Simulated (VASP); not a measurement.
# BAs in VASP: single point with PBEsol+D3(BJ)

Aim: the single point of BAs with PBEsol+D3(BJ).

Program: VASP 6.6.1. These are calculated values, not measurements. Logs are shortened: lines on timing, memory, paths and dates and some standing lists are left out, and cuts for length are marked.

## 1. The cell of the first run

The cell holds a slab with vacuum, 2 atoms: a = 3.355 Å, b = 3.355 Å, c = 21.680 Å, α = 90.00°, β = 90.00°, γ = 120.00°.

## 2. Single point, PBEsol+D3(BJ)

INCAR reads:

```
ALGO = Normal
DIPOL = 0.5 0.5 0.658
EDIFF = 1E-6
ENCUT = 420
GGA = PS
GGA_COMPAT = False
IDIPOL = 3
ISIF = 2
ISMEAR = 0
IVDW = 12
LASPH = True
LCHARG = True
LDIPOL = True
LELF = True
LREAL = False
LVACPOTAV = True
LVHAR = True
LWAVE = False
NBANDS = 11
NELM = 120
NELMDL = -8
PREC = Accurate
SIGMA = 0.04
```

KPOINTS reads:

```
k-points
0
Gamma
  12 12 1
```

POSCAR reads:

```
BAs
1.0
    3.3554742269      0.0000000000      0.0000000000
   -1.6777371135      2.9059259222      0.0000000000
    0.0000000000      0.0000000000     21.6800000000
B As
1 1
Direct
    0.3333333333      0.6666666667      0.6590225431
    0.0000000000      0.0000000000      0.6562594584
```

Potentials or basis: VASP PAW PBE potentials, release 64 (B, As).

On the command line:

```
$ cat potpaw_PBE.64/B/POTCAR potpaw_PBE.64/As/POTCAR > POTCAR
$ mpirun -np 1 vasp_std > vasp.out
```

OUTCAR:

```text
EDIFF = 1E-6
   ENCUT = 420
   GGA = PS
   ISIF = 2
   ISMEAR = 0
   IVDW = 12
   LASPH = True
   LREAL = False
   NELM = 120
   NELMDL = -8
   PREC = Accurate
 IVDW          = 12

 ion  position               nearest neighbor table
   1  0.333  0.667  0.659-   2 1.94   2 1.94   2 1.94
   2  0.000  0.000  0.656-   1 1.94   1 1.94   1 1.94

  LATTYP: Found a hexagonal cell.
 ALAT       =     3.3554742269
 C/A-ratio  =     6.4610837497

  Lattice vectors:

 A1 = (   3.3554742269,   0.0000000000,   0.0000000000)
 A2 = (  -1.6777371135,   2.9059259222,   0.0000000000)
 A3 = (   0.0000000000,   0.0000000000,  21.6800000000)

Analysis of symmetry for initial positions (statically):
=====================================================================
 Subroutine PRICEL returns:
 Original cell was already a primitive cell.

 Routine SETGRP: Setting up the symmetry group for a
 hexagonal supercell.

 Subroutine GETGRP returns: Found  6 space group operations
 (whereof  6 operations were pure point group operations)
 out of a pool of 24 trial point group operations.

The static configuration has the point symmetry C_3v.

Analysis of symmetry for dynamics (positions and initial velocities):
=====================================================================
 Subroutine PRICEL returns:
 Original cell was already a primitive cell.

 Routine SETGRP: Setting up the symmetry group for a
 hexagonal supercell.

 Subroutine GETGRP returns: Found  6 space group operations
 (whereof  6 operations were pure point group operations)
 out of a pool of 24 trial point group operations.

The dynamic configuration has the point symmetry C_3v.

 Subroutine INISYM returns: Found  6 space group operations
 (whereof  6 operations are pure point group operations),
 and found     1 'primitive' translations

----------------------------------------------------------------------------------------

                                     Primitive cell

  volume of cell :     211.3965

  direct lattice vectors                    reciprocal lattice vectors
     3.355474227  0.000000000  0.000000000     0.298020468  0.172062198  0.000000000
    -1.677737114  2.905925922  0.000000000     0.000000000  0.344124395  0.000000000
     0.000000000  0.000000000 21.680000000     0.000000000  0.000000000  0.046125461

  length of vectors
     3.355474227  3.355474227 21.680000000     0.344124395  0.344124395  0.046125461

  position of ions in fractional coordinates (direct lattice)
     0.333333333  0.666666667  0.659022543
     0.000000000  0.000000000  0.656259458

  ion indices of the primitive-cell ions
   primitive index   ion index
                 1           1
                 2           2

----------------------------------------------------------------------------------------

 KPOINTS: k-points

Automatic generation of k-mesh.
 Grid dimensions read from file:
 generate k-points for:   12   12    1

 Generating k-lattice:

  Cartesian coordinates                     Fractional coordinates (reciprocal lattice)
     0.024835039  0.014338516  0.000000000     0.083333333  0.000000000  0.000000000
     0.000000000  0.028677033  0.000000000     0.000000000  0.083333333  0.000000000
     0.000000000  0.000000000  0.046125461     0.000000000  0.000000000  1.000000000

  Length of vectors
     0.028677033  0.028677033  0.046125461

  Shift w.r.t. Gamma in fractional coordinates (k-lattice)
     0.000000000  0.000000000  0.000000000

 Subroutine IBZKPT returns following result:
 ===========================================

 Found     19 irreducible k-points:

 Following reciprocal coordinates:
            Coordinates               Weight
  0.000000  0.000000  0.000000      1.000000
  0.083333  0.000000  0.000000      6.000000
  0.166667  0.000000  0.000000      6.000000
  0.250000  0.000000  0.000000      6.000000
  0.333333  0.000000  0.000000      6.000000
  0.416667 -0.000000  0.000000      6.000000
[... 11 lines left out ...]
  0.333333  0.250000  0.000000     12.000000
  0.333333  0.333333  0.000000      2.000000
   k-points           NKPTS =     19   k-points in BZ     NKDIM =     19   number of bands    NBANDS=     11
   number of dos      NEDOS =    301   number of ions     NIONS =      2
   total plane-waves  NPLWV =  86400
   dimension x,y,z NGX =    24 NGY =   24 NGZ =  150
   dimension x,y,z NGXF=    48 NGYF=   48 NGZF=  300
   ions per type =               1   1
   NGX,Y,Z   is equivalent  to a cutoff of  11.89, 11.89, 11.50 a.u.
   NGXF,Y,Z  is equivalent  to a cutoff of  23.78, 23.78, 23.00 a.u.
 SYSTEM =  unknown system
   PREC   = accura    normal or accurate (medium, high low for compatibility)
   ISTART =      0    job   : 0-new  1-cont  2-samecut
   ICHARG =      2    charge: 1-file 2-atom 10-const
   ISPIN  =      1    spin polarized calculation?
   LNONCOLLINEAR =      F non collinear calculations
   LSORBIT =      F    spin-orbit coupling
   LASPH  =      T    aspherical Exc in radial PAW
   ENCUT  =  420.0 eV  30.87 Ry    5.56 a.u.   5.61  5.61 36.23*2*pi/ulx,y,z
   NELM   =    120;   NELMIN=  2; NELMDL= -8     # of ELM steps
   EDIFF  = 0.1E-05   stopping-criterion for ELM
   LREAL  =      F    real-space projection
   EDIFFG = 0.1E-04   stopping-criterion for IOM
   NSW    =      0    number of steps for IOM
   IBRION =     -1    ionic relax: 0-MD 1-quasi-New 2-CG
   NFREE  =      0    steps in history (QN), initial steepest desc. (CG)
   ISIF   =      2    stress and relaxation
   ISYM   =      2    0-nonsym 1-usesym 2-fastsym
   POTIM  = 0.5000    time-step for ionic-motion
   TEBEG  =    0.0;   TEEND  =   0.0 temperature during run
   PSTRESS=    0.0 pullay stress
   NELECT =       8.0000    total number of electrons
   NUPDOWN=      -1.0000    fix difference up-down
   EMIN   =  10.00;   EMAX   =-10.00  energy-range for DOS
   EFERMI =   0.00;   METHOD = LEGACY
   ISMEAR =     0;   SIGMA  =   0.04  broadening in eV -4-tet -1-fermi 0-gaus
   EFERMI_NEDOS =   21; number of points for ismear=-14 and -15
   IALGO  =     38    algorithm
   IMIX   =      4    mixing-type and parameters
     AMIX     =   0.40;   BMIX     =  1.00
     AMIX_MAG =   1.60;   BMIX_MAG =  1.00
  volume/ion in A,a.u.               =     105.70       713.29
  Fermi-wavevector in a.u.,A,eV,Ry     =   0.549632  1.038654  4.110261  0.302096
  Thomas-Fermi vector in A             =   1.580848
   LORBIT       =      0    0 simple, 1 ext, 2 COOP (PROOUT), +10 PAW based schemes
   GGA     = PS    functional components
   LHFCALC =     F    Hartree Fock is set to
   AEXX    =    0.0000 exact exchange contribution
   IVDW    =    12    specifies the selected vdW correction
   LEPSILON=     F    determine dielectric tensor
   LRPA    =     F    only Hartree local field effects (RPA)
 non-spin polarized calculation
 Gauss-broadening in eV      SIGMA  =   0.04
  energy-cutoff  :      420.00
  volume of cell :      211.40
 maximum number of plane-waves:      4170
 NGX is ok and might be reduce to    24
   NGX = 11   NGY = 11   NGZ = 73

 dipolmoment           0.000000      0.000000     -0.000001 electrons x Angstroem

 number of electron       8.0000001 magnetization

 dipolmoment           0.000000      0.000000      0.002821 electrons x Angstroem

 Free energy of the ion-electron system (eV)
  ---------------------------------------------------
  ext. energy  EPLUGINS =         0.00000000
  ---------------------------------------------------
  free energy    TOTEN  =       -11.24528932 eV

  energy without entropy =      -11.24528932  energy(sigma->0) =      -11.24528932

 E-fermi :  -3.3524     XC(G=0):  -1.9980

 val. band max:       -3.5799751081   @ k =   0.3333   0.3333   0.0000
 cond. band min:      -2.8418816502   @ k =   0.3333   0.3333   0.0000
 fundamental gap:      0.7380934580
 Fermi energy:        -3.3523951747

 k-point     1 :       0.0000    0.0000    0.0000
  band No.  band energies     occupation
      1     -17.5215      2.00000
      2      -7.6192      2.00000
      3      -5.0507      2.00000
      4      -5.0507      2.00000
      5       0.1087      0.00000
      6       0.5492      0.00000
      7       1.1811      0.00000
      8       1.3059      0.00000
      9       1.3059      0.00000
     10       1.4724      0.00000
     11       2.2878      0.00000

 k-point     2 :       0.0833    0.0000    0.0000
  band No.  band energies     occupation
      1     -17.4232      2.00000
      2      -7.5079      2.00000
      3      -5.6868      2.00000
      4      -5.2698      2.00000
      5       0.2264      0.00000
      6       0.5937      0.00000
      7       1.3007      0.00000
      8       1.5849      0.00000
      9       1.6773      0.00000
     10       1.7387      0.00000
     11       2.4044      0.00000

 k-point     3 :       0.1667    0.0000    0.0000
  band No.  band energies     occupation
      1     -17.1315      2.00000
      2      -7.1778      2.00000
      3      -7.0807      2.00000
      4      -5.7752      2.00000
      5       0.1944      0.00000
      6       0.5985      0.00000
      7       1.6510      0.00000
      8       1.9594      0.00000
      9       2.5423      0.00000
     10       2.8396      0.00000
     11       2.8791      0.00000

 k-point     4 :       0.2500    0.0000    0.0000
  band No.  band energies     occupation
      1     -16.6593      2.00000
      2      -8.6554      2.00000
      3      -6.6373      2.00000
      4      -6.3285      2.00000
      5      -0.2838      0.00000
      6       1.0255      0.00000
      7       1.3742      0.00000
      8       2.2964      0.00000
      9       2.5827      0.00000
     10       3.3996      0.00000
     11       3.6445      0.00000

 k-point     5 :       0.3333    0.0000    0.0000
  band No.  band energies     occupation
      1     -16.0420      2.00000
      2     -10.1417      2.00000
      3      -6.7860      2.00000
      4      -5.9191      2.00000
      5      -0.6880      0.00000
      6      -0.2418      0.00000
      7       2.0342      0.00000
      8       3.1170      0.00000
      9       3.4434      0.00000
     10       4.2271      0.00000
     11       4.4887      0.00000
[... 141 lines left out ...]
 k-point    16 :       0.4167    0.1667    0.0000
  band No.  band energies     occupation
      1     -14.8452      2.00000
      2     -11.6769      2.00000
      3      -8.5178      2.00000
      4      -4.3171      2.00000
      5      -2.2806      0.00000
      6       0.9699      0.00000
      7       3.7391      0.00000
      8       4.2506      0.00000
      9       4.9504      0.00000
     10       5.9155      0.00000
     11       6.2157      0.00000

 k-point    17 :       0.2500    0.2500    0.0000
  band No.  band energies     occupation
      1     -15.1965      2.00000
      2     -10.8967      2.00000
      3      -8.8437      2.00000
      4      -4.8499      2.00000
      5      -1.4949      0.00000
      6       2.2587      0.00000
      7       3.2566      0.00000
      8       3.4509      0.00000
      9       4.0005      0.00000
     10       4.7455      0.00000
     11       4.8096      0.00000

 k-point    18 :       0.3333    0.2500    0.0000
  band No.  band energies     occupation
      1     -14.7244      2.00000
      2     -11.4397      2.00000
      3      -9.3037      2.00000
      4      -4.0891      2.00000
      5      -2.3597      0.00000
      6       2.5101      0.00000
      7       3.0555      0.00000
      8       4.2739      0.00000
      9       5.1037      0.00000
     10       5.8358      0.00000
     11       6.0341      0.00000

 k-point    19 :       0.3333    0.3333    0.0000
  band No.  band energies     occupation
      1     -14.5360      2.00000
      2     -11.4860      2.00000
      3      -9.6969      2.00000
      4      -3.5800      2.00000
      5      -2.8419      0.00000
      6       2.7410      0.00000
      7       3.2100      0.00000
      8       4.9306      0.00000
      9       5.7171      0.00000
     10       6.1210      0.00000
     11       6.5662      0.00000

------------------------ aborting loop because EDIFF is reached ----------------------------------------

 Edisp (eV)   -0.18372

 E8    (eV) :    -0.1175

  FORCE on cell =-STRESS in cart. coord.  units (eV):
  Direction    XX          YY          ZZ          XY          YZ          ZX
  --------------------------------------------------------------------------------------
  -------------------------------------------------------------------------------------
  Total       0.25805     0.25805    -0.01167    -0.00000     0.00000    -0.00000
  in kB       1.95575     1.95575    -0.08844    -0.00000     0.00000    -0.00000
  external pressure =        1.27 kB  Pullay stress =        0.00 kB

 VOLUME and BASIS-vectors are now :
 -----------------------------------------------------------------------------
  energy-cutoff  :      420.00
  volume of cell :      211.40
      direct lattice vectors                 reciprocal lattice vectors
     3.355474227  0.000000000  0.000000000     0.298020468  0.172062198  0.000000000
    -1.677737114  2.905925922  0.000000000     0.000000000  0.344124395  0.000000000
     0.000000000  0.000000000 21.680000000     0.000000000  0.000000000  0.046125461

 POSITION                                       TOTAL-FORCE (eV/Angst)
 -----------------------------------------------------------------------------------
     -0.00000      1.93728     14.28761         0.000000     -0.000000     -0.077194
      0.00000      0.00000     14.22771        -0.000000      0.000000      0.077194
 -----------------------------------------------------------------------------------
    total drift:                               -0.000000      0.000000      0.000124

  FREE ENERGIE OF THE ION-ELECTRON SYSTEM (eV)
  ---------------------------------------------------
  free  energy   TOTEN  =       -11.4290057414 eV

  energy  without entropy=      -11.4290057414  energy(sigma->0) =      -11.42900574

 vacuum level on the upper side and lower side of the slab         1.396         1.343
```

Run time: 2.4 min. Hardware: 1 thread of Intel Xeon 8259CL, shared host; peak memory 0.25 GiB.

What came out:

```
Free energy                : -11.4290 eV
Largest force              : 0.077 eV/Å
Band gap on the k mesh     : 0.74 eV
Dispersion energy per atom : -0.092 eV
```

Forces on the atoms (eV/Å):
```
B    0.000  0.000 -0.077
As   0.000  0.000  0.077
```

Caveat: semilocal functionals underestimate gaps, and a narrow one can read as zero; the PAW data sets were made with another functional, which shifts forces and pressure a little.
